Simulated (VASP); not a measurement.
Wanted: the native input for a VASP 6.6.1 run.

- Task: single point
- Functional: PBE
- Potentials or basis: VASP PAW PBE potentials, release 64 (Mg)
- Cutoff: 520 eV
- k mesh: 15 × 15 × 14
- Occupations: gaussian, width 0.1 eV
- Spin: no spin polarisation
- Dipole correction: no
- Further INCAR settings: ALGO = Normal; EDIFF = 1e-07; NBANDS = 7

The structure of Mg lies in POSCAR:

```
Mg
1.0
    2.9604379684      0.0000000000      0.0000000000
   -1.4802189842      2.5638144870      0.0000000000
    0.0000000000      0.0000000000      2.9094640916
Mg
1
Direct
    0.0000000000      0.0000000000      0.0000000000
```

This isn't the form of Mg at room conditions, which is hcp.

This cell differs from its parent crystal: strained.

These files were run (other wordings do the same):

INCAR

```
PREC = Accurate ; ENCUT = 520
EDIFF = 1E-7 ; ISMEAR = 0
SIGMA = 0.1 ; LREAL = False
LASPH = True ; NELM = 100
ALGO = Normal ; ISIF = 2
LWAVE = False ; LCHARG = False
GGA = PE ; NBANDS = 7
```

KPOINTS

```
Automatic mesh
0
Gamma
  15 15 14
```

Potentials or basis: VASP PAW PBE potentials, release 64 (Mg).

Launch:

```console
$ cat potpaw_PBE.64/Mg/POTCAR > POTCAR
$ mpirun -np 1 vasp_std > vasp.out
```

Results of the run:

| Item | Value |
| --- | --- |
| Pressure | 5.2 GPa |
| Band gap on the k mesh | zero (bands 1 and 2 overlap by 5.92 eV) |

Caveat: the cell differs from its parent crystal (strained); the cell stands under pressure.

Run time: 13 s on 1 thread of Intel(R) Xeon(R) Platinum 8259CL CPU @ 2.50GHz (Skylake/Cascade Lake) (shared host), peak memory 0.16 GiB.
